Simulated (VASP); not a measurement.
# Ba8Zr7O24 (a cell with a defect) in VASP: single point with PBEsol

Aim: the single point of Ba8Zr7O24 (a cell with a defect) with PBEsol.

Program: VASP 6.6.1. These are calculated values, not measurements. Logs are shortened: lines on timing, memory, paths and dates and some standing lists are left out, and cuts for length are marked.

## 1. The cell of the first run

The cell holds a defect, 39 atoms: a = 8.362 Å, b = 8.362 Å, c = 8.362 Å, α = 90.00°, β = 90.00°, γ = 90.00°.

## 2. Single point, PBEsol

Input file INCAR:

```
ALGO     = Normal         # electronic algorithm
EDIFF    = 1E-6           # SCF threshold, eV
ENCUT    = 520            # plane-wave cutoff, eV
GGA      = PS             # functional
GGA_COMPAT= False        
ISIF     = 2              # what is computed and relaxed
ISMEAR   = -1             # smearing method
ISYM     = 0            
LASPH    = True           # aspherical terms in the spheres
LCHARG   = False          # write CHGCAR
LREAL    = Auto         
LWAVE    = False          # write WAVECAR
NBANDS   = 179            # bands
NELECT   = 312.0        
NELM     = 120            # most SCF steps
PREC     = Accurate       # precision mode
SIGMA    = 0.05           # smearing width, eV
```

Input file KPOINTS:

```
Automatic mesh
0
Gamma
  1 1 1
  0.25 0.25 0.25
```

Input file POSCAR:

```
Ba8Zr7O24
1.0
    8.3619610000      0.0000000000      0.0000000000
    0.0000000000      8.3619610000      0.0000000000
    0.0000000000      0.0000000000      8.3619610000
Ba Zr O
8 7 24
Direct
    0.0300250000      0.0301730000      0.0294370000
    0.0161800000      0.0161910000      0.4903870000
    0.0159890000      0.4911700000      0.0154680000
    0.0090600000      0.4844750000      0.4841440000
    0.4908830000      0.0163420000      0.0153350000
    0.4847860000      0.0089670000      0.4838180000
    0.4844800000      0.4848080000      0.0082300000
    0.4701430000      0.4702070000      0.4694070000
    0.2501940000      0.2502630000      0.7494750000
    0.2501560000      0.7502290000      0.2495290000
    0.2501420000      0.7502800000      0.7495090000
    0.7501330000      0.2502810000      0.2495100000
    0.7501620000      0.2502230000      0.7495280000
    0.7501780000      0.7502570000      0.2494910000
    0.7501860000      0.7502760000      0.7495340000
    0.2761230000      0.2275740000      0.9853900000
    0.2237900000      0.2732490000      0.5136200000
    0.2318930000      0.7760180000      0.9975620000
    0.2683800000      0.7245100000      0.5013520000
    0.7240390000      0.2665240000      0.9971810000
    0.7761730000      0.2339440000      0.5019170000
    0.7686540000      0.7282450000      0.0001730000
    0.7316710000      0.7721200000      0.4988280000
    0.9859860000      0.2766290000      0.2266060000
    0.9982190000      0.2316830000      0.7753410000
    0.9978210000      0.7237710000      0.2663060000
    0.0008280000      0.7690730000      0.7268640000
    0.5143400000      0.2235130000      0.2727240000
    0.5020180000      0.2687990000      0.7236560000
    0.5025600000      0.7766410000      0.2326840000
    0.4994650000      0.7314650000      0.7720370000
    0.2269260000      0.9861100000      0.2753400000
    0.2673590000      0.9979270000      0.7236520000
    0.2737110000      0.5144260000      0.2232280000
    0.2329490000      0.5026660000      0.7752330000
    0.7765140000      0.9983110000      0.2319070000
    0.7271030000      0.0009080000      0.7673110000
    0.7237940000      0.5021070000      0.2671020000
    0.7731010000      0.4995600000      0.7317640000
```

Potentials or basis: VASP PAW PBE potentials, release 64 (Ba_sv, Zr_sv, O).

Started as:

```console
$ cat potpaw_PBE.64/Ba_sv/POTCAR potpaw_PBE.64/Zr_sv/POTCAR potpaw_PBE.64/O/POTCAR > POTCAR
$ mpirun -np 1 vasp_std > vasp.out
```

OUTCAR:

```text
EDIFF = 1E-6
   ENCUT = 520
   GGA = PS
   ISIF = 2
   ISMEAR = -1
   ISYM = 0
   LASPH = True
   LREAL = Auto
   NELECT = 312.0
   NELM = 120
   PREC = Accurate

 ion  position               nearest neighbor table
   1  0.030  0.030  0.029-  32 2.66  16 2.66  24 2.66  25 2.72  36 2.73  18 2.73  20 3.24  33 3.25
                            26 3.25  22 3.35  27 3.35  37 3.36  12 3.50  10 3.50   9 3.50  14 3.79
   2  0.016  0.016  0.490-  32 2.53  21 2.71  17 2.77  27 2.86  33 2.87  36 2.95  25 2.99  26 3.08
                            24 3.11  23 3.14  19 3.23  37 3.35   9 3.51  10 3.58  12 3.58  11 3.67
   3  0.016  0.491  0.015-  24 2.53  35 2.71  34 2.77  26 2.86  22 2.87  25 2.96  18 2.99  20 3.08
                            16 3.11  39 3.12  38 3.23  27 3.35  10 3.52  12 3.58   9 3.58  14 3.67
   4  0.009  0.484  0.484-  17 2.53  26 2.71  24 2.77  39 2.86  21 2.86  19 2.96  38 3.00  35 3.07
                            34 3.12  27 3.13  25 3.23  23 3.34  12 3.52   9 3.58  10 3.58  13 3.67
   5  0.491  0.016  0.015-  16 2.53  30 2.71  28 2.77  20 2.86  37 2.87  18 2.96  36 3.00  33 3.08
                            32 3.11  31 3.13  29 3.23  22 3.35  12 3.52   9 3.58  10 3.58  13 3.67
   6  0.485  0.009  0.484-  28 2.53  33 2.71  32 2.78  23 2.86  30 2.86  29 2.96  19 2.99  21 3.08
                            17 3.12  37 3.12  36 3.22  31 3.35  10 3.52  12 3.58   9 3.59  14 3.67
   7  0.484  0.485  0.008-  34 2.53  20 2.71  16 2.77  31 2.86  35 2.87  38 2.95  29 2.99  30 3.08
                            28 3.12  22 3.13  18 3.22  39 3.34   9 3.52  10 3.58  12 3.58  11 3.67
   8  0.470  0.470  0.469-  34 2.66  17 2.66  28 2.66  29 2.73  38 2.73  19 2.73  21 3.24  35 3.25
                            30 3.25  23 3.35  31 3.35  12 3.50  10 3.50   9 3.50  14 3.79  13 3.79
   9  0.250  0.250  0.749-  16 1.99  17 1.99  29 2.12  25 2.12  33 2.13  35 2.13   8 3.50   1 3.50
                             2 3.51   7 3.52   5 3.58   4 3.58   3 3.58   6 3.59
  10  0.250  0.750  0.250-  32 1.99  34 1.99  19 2.12  18 2.12  26 2.13  30 2.13   8 3.50   1 3.50
                             3 3.52   6 3.52   2 3.58   7 3.58   5 3.58   4 3.58
  11  0.250  0.750  0.750-  35 2.09  33 2.09  18 2.09  19 2.09  27 2.10  31 2.10   7 3.67   6 3.67
                             2 3.67   3 3.67   4 3.73   5 3.73   1 3.79   8 3.79
[... 15 lines left out ...]
  23  0.732  0.772  0.499-  14 2.10  15 2.11   6 2.86   2 3.14   4 3.34   8 3.35
  24  0.986  0.277  0.227-  12 1.99   3 2.53   1 2.66   4 2.77   2 3.11
  25  0.998  0.232  0.775-  13 2.09   9 2.12   1 2.72   3 2.96   2 2.99   4 3.23
  26  0.998  0.724  0.266-  14 2.09  10 2.13   4 2.71   3 2.86   2 3.08   1 3.25
  27  0.001  0.769  0.727-  11 2.10  15 2.11   2 2.86   4 3.13   1 3.35   3 3.35
  28  0.514  0.224  0.273-  12 1.99   6 2.53   8 2.66   5 2.77   7 3.12
  29  0.502  0.269  0.724-  13 2.09   9 2.12   8 2.73   6 2.96   7 2.99   5 3.23
  30  0.503  0.777  0.233-  14 2.09  10 2.13   5 2.71   6 2.86   7 3.08   8 3.25
  31  0.499  0.731  0.772-  11 2.10  15 2.11   7 2.86   5 3.13   6 3.35   8 3.35
  32  0.227  0.986  0.275-  10 1.99   2 2.53   1 2.66   6 2.78   5 3.11
  33  0.267  0.998  0.724-  11 2.09   9 2.13   6 2.71   2 2.87   5 3.08   1 3.25
  34  0.274  0.514  0.223-  10 1.99   7 2.53   8 2.66   3 2.77   4 3.12
  35  0.233  0.503  0.775-  11 2.09   9 2.13   3 2.71   7 2.87   4 3.07   8 3.25
  36  0.777  0.998  0.232-  14 2.09  12 2.12   1 2.73   2 2.95   5 3.00   6 3.22
  37  0.727  0.001  0.767-  13 2.10  15 2.11   5 2.87   6 3.12   2 3.35   1 3.36
  38  0.724  0.502  0.267-  14 2.09  12 2.12   8 2.73   7 2.95   4 3.00   3 3.23
  39  0.773  0.500  0.732-  13 2.10  15 2.11   4 2.86   3 3.12   7 3.34

IMPORTANT INFORMATION: All symmetrisations will be switched off!
NOSYMM: (Re-)initialisation of all symmetry stuff for point group C_1.

----------------------------------------------------------------------------------------

                                     Primitive cell

  volume of cell :     584.6883

  direct lattice vectors                    reciprocal lattice vectors
     8.361961000  0.000000000  0.000000000     0.119589173  0.000000000  0.000000000
     0.000000000  8.361961000  0.000000000     0.000000000  0.119589173  0.000000000
     0.000000000  0.000000000  8.361961000     0.000000000  0.000000000  0.119589173

  length of vectors
     8.361961000  8.361961000  8.361961000     0.119589173  0.119589173  0.119589173

  position of ions in fractional coordinates (direct lattice)
     0.030025000  0.030173000  0.029437000
     0.016180000  0.016191000  0.490387000
     0.015989000  0.491170000  0.015468000
     0.009060000  0.484475000  0.484144000
     0.490883000  0.016342000  0.015335000
     0.484786000  0.008967000  0.483818000
[... 31 lines left out ...]
     0.723794000  0.502107000  0.267102000
     0.773101000  0.499560000  0.731764000

  ion indices of the primitive-cell ions
   primitive index   ion index
                 1           1
                 2           2
                 3           3
                 4           4
                 5           5
                 6           6
[... 31 lines left out ...]
                38          38
                39          39

----------------------------------------------------------------------------------------

 KPOINTS: Automatic mesh

Automatic generation of k-mesh.
 Grid dimensions read from file:
 generate k-points for:    1    1    1

 Generating k-lattice:

  Cartesian coordinates                     Fractional coordinates (reciprocal lattice)
     0.119589173  0.000000000  0.000000000     1.000000000  0.000000000  0.000000000
     0.000000000  0.119589173  0.000000000     0.000000000  1.000000000  0.000000000
     0.000000000  0.000000000  0.119589173     0.000000000  0.000000000  1.000000000

  Length of vectors
     0.119589173  0.119589173  0.119589173

  Shift w.r.t. Gamma in fractional coordinates (k-lattice)
     0.250000000  0.250000000  0.250000000

 Subroutine IBZKPT returns following result:
 ===========================================

 Found      4 irreducible k-points:

 Following reciprocal coordinates:
            Coordinates               Weight
  0.250000  0.250000  0.250000      2.000000
 -0.250000  0.250000  0.250000      2.000000
 -0.250000 -0.250000  0.250000      2.000000
  0.250000 -0.250000  0.250000      2.000000
   k-points           NKPTS =      4   k-points in BZ     NKDIM =      4   number of bands    NBANDS=    179
   number of dos      NEDOS =    301   number of ions     NIONS =     39
   total plane-waves  NPLWV = 262144
   dimension x,y,z NGX =    64 NGY =   64 NGZ =   64
   dimension x,y,z NGXF=   128 NGYF=  128 NGZF=  128
   ions per type =               8   7  24
   NGX,Y,Z   is equivalent  to a cutoff of  12.72, 12.72, 12.72 a.u.
   NGXF,Y,Z  is equivalent  to a cutoff of  25.45, 25.45, 25.45 a.u.
 SYSTEM =  unknown system
   PREC   = accura    normal or accurate (medium, high low for compatibility)
   ISTART =      0    job   : 0-new  1-cont  2-samecut
   ICHARG =      2    charge: 1-file 2-atom 10-const
   ISPIN  =      1    spin polarized calculation?
   LNONCOLLINEAR =      F non collinear calculations
   LSORBIT =      F    spin-orbit coupling
   LASPH  =      T    aspherical Exc in radial PAW
   ENCUT  =  520.0 eV  38.22 Ry    6.18 a.u.  15.55 15.55 15.55*2*pi/ulx,y,z
   NELM   =    120;   NELMIN=  2; NELMDL= -5     # of ELM steps
   EDIFF  = 0.1E-05   stopping-criterion for ELM
   LREAL  =      T    real-space projection
   EDIFFG = 0.1E-04   stopping-criterion for IOM
   NSW    =      0    number of steps for IOM
   IBRION =     -1    ionic relax: 0-MD 1-quasi-New 2-CG
   NFREE  =      0    steps in history (QN), initial steepest desc. (CG)
   ISIF   =      2    stress and relaxation
   ISYM   =      0    0-nonsym 1-usesym 2-fastsym
   POTIM  = 0.5000    time-step for ionic-motion
   TEBEG  =    0.0;   TEEND  =   0.0 temperature during run
   PSTRESS=    0.0 pullay stress
   NELECT =     312.0000    total number of electrons
   NUPDOWN=      -1.0000    fix difference up-down
   EMIN   =  10.00;   EMAX   =-10.00  energy-range for DOS
   EFERMI =   0.00;   METHOD = LEGACY
   ISMEAR =    -1;   SIGMA  =   0.05  broadening in eV -4-tet -1-fermi 0-gaus
   EFERMI_NEDOS =   21; number of points for ismear=-14 and -15
   IALGO  =     38    algorithm
   IMIX   =      4    mixing-type and parameters
     AMIX     =   0.40;   BMIX     =  1.00
     AMIX_MAG =   1.60;   BMIX_MAG =  1.00
  volume/ion in A,a.u.               =      14.99       101.17
  Fermi-wavevector in a.u.,A,eV,Ry     =   1.327858  2.509287 23.989877  1.763206
  Thomas-Fermi vector in A             =   2.457139
   LORBIT       =      0    0 simple, 1 ext, 2 COOP (PROOUT), +10 PAW based schemes
   GGA     = PS    functional components
   LHFCALC =     F    Hartree Fock is set to
   AEXX    =    0.0000 exact exchange contribution
   IVDW    =     0    specifies the selected vdW correction
   LEPSILON=     F    determine dielectric tensor
   LRPA    =     F    only Hartree local field effects (RPA)
 non-spin polarized calculation
  energy-cutoff  :      520.00
  volume of cell :      584.69
 maximum number of plane-waves:     15747
 NGX is ok and might be reduce to    64
   NGX = 31   NGY = 31   NGZ = 31

 number of electron     312.0000018 magnetization

 Free energy of the ion-electron system (eV)
  ---------------------------------------------------
  ext. energy  EPLUGINS =         0.00000000
  ---------------------------------------------------
  free energy    TOTEN  =      -309.75064206 eV

  energy without entropy =     -309.75064206  energy(sigma->0) =     -309.75064206

 E-fermi :   5.2360     XC(G=0): -10.9215

 val. band max:        3.8468485132   @ k =  -0.2500  -0.2500   0.2500
 cond. band min:       7.0286418270   @ k =   0.2500  -0.2500   0.2500
 fundamental gap:      3.1817933138
 Fermi energy:         5.2360159249

 k-point     1 :       0.2500    0.2500    0.2500
  band No.  band energies     occupation
      1     -43.9965      2.00000
      2     -43.9523      2.00000
      3     -43.9521      2.00000
      4     -43.9517      2.00000
      5     -43.3851      2.00000
      6     -43.3849      2.00000
[... 673 lines left out ...]
    167       8.4239      0.00000
    168       8.4497      0.00000
 [bands above 168 left out]

------------------------ aborting loop because EDIFF is reached ----------------------------------------

  FORCE on cell =-STRESS in cart. coord.  units (eV):
  Direction    XX          YY          ZZ          XY          YZ          ZX
  --------------------------------------------------------------------------------------
  -------------------------------------------------------------------------------------
  Total       39.2060570     39.3014566     39.3933254     -1.8554130     -1.8996503     -1.8578612
  in kB      107.4334040    107.6948203    107.9465613     -5.0842484     -5.2054686     -5.0909570
  external PRESSURE =     107.6915952 kB  Pullay stress =       0.0000000 kB

 VOLUME and BASIS-vectors are now :
 -----------------------------------------------------------------------------
  energy-cutoff  :      520.00
  volume of cell :      584.69
      direct lattice vectors                 reciprocal lattice vectors
     8.361961000  0.000000000  0.000000000     0.119589173  0.000000000  0.000000000
     0.000000000  8.361961000  0.000000000     0.000000000  0.119589173  0.000000000
     0.000000000  0.000000000  8.361961000     0.000000000  0.000000000  0.119589173

 POSITION                                       TOTAL-FORCE (eV/Angst)
 -----------------------------------------------------------------------------------
      0.25107      0.25231      0.24615        -0.124360     -0.124291     -0.122201
      0.13530      0.13539      4.10060        -0.102491     -0.051611      0.072365
      0.13370      4.10714      0.12934        -0.051874      0.074497     -0.100150
      0.07576      4.05116      4.04839        -0.073931      0.099554      0.050203
      4.10474      0.13665      0.12823         0.072547     -0.101187     -0.050941
      4.05376      0.07498      4.04567         0.048927     -0.074070      0.101617
[... 31 lines left out ...]
      6.05234      4.19860      2.23350         0.038886      0.011814     -0.036092
      6.46464      4.17730      6.11898        -0.026095      0.002557      0.008518
 -----------------------------------------------------------------------------------
    total drift:                                0.004128      0.016867     -0.017587

  FREE ENERGIE OF THE ION-ELECTRON SYSTEM (eV)
  ---------------------------------------------------
  free  energy   TOTEN  =      -309.7506420646 eV

  energy  without entropy=     -309.7506420646  energy(sigma->0) =     -309.75064206
```

Run time: 22 min. Hardware: 1 thread of Oxide Virtual Turin-like, shared host; peak memory 0.69 GiB.

What came out:

* Free energy: -309.7506 eV
* Largest force: 0.214 eV/Å

Forces on the atoms (eV/Å):
```
Ba  -0.124 -0.124 -0.122
Ba  -0.102 -0.052  0.072
Ba  -0.052  0.074 -0.100
Ba  -0.074  0.100  0.050
Ba   0.073 -0.101 -0.051
Ba   0.049 -0.074  0.102
Ba   0.100  0.045 -0.074
Ba   0.124  0.123  0.125
Zr   0.001  0.002 -0.004
Zr   0.001  0.002 -0.003
Zr   0.001  0.002 -0.003
Zr   0.001  0.002 -0.002
Zr   0.001  0.002 -0.003
Zr   0.001  0.001 -0.003
Zr   0.001  0.001 -0.003
O   -0.058  0.120  0.006
O    0.059 -0.120 -0.007
O    0.041 -0.037 -0.008
O   -0.038  0.035  0.012
O    0.063 -0.030  0.008
O   -0.062  0.031 -0.007
O   -0.009  0.025 -0.001
O    0.010 -0.025  0.004
O    0.007 -0.056  0.121
O   -0.011  0.039 -0.035
O    0.007  0.063 -0.032
O   -0.003 -0.010  0.026
O   -0.005  0.059 -0.121
O    0.009 -0.040  0.037
O   -0.007 -0.065  0.033
O    0.001  0.009 -0.024
O    0.122  0.004 -0.055
O   -0.033  0.008  0.064
O   -0.122 -0.006  0.055
O    0.032 -0.009 -0.062
O   -0.038 -0.011  0.037
O    0.024 -0.001 -0.006
O    0.039  0.012 -0.036
O   -0.026  0.003  0.009
```

Levels at points of the mesh, in eV from the Fermi level:
```
           k point  band 153  band 154  band 155  band 156  band 157  band 158  band 159  band 160
(0.25, 0.25, 0.25)     -2.20     -1.90     -1.42     -1.42      1.82      1.82      1.89      2.42
```

Caveat: the cell carries a net charge on a neutralising background, which shifts energy and pressure; the cell is charged against a uniform background, so pressure and absolute levels hang on convention; the PAW data sets were made with another functional, which shifts forces and pressure a little; spin-orbit coupling is left out, which moves the levels of the heavy elements.
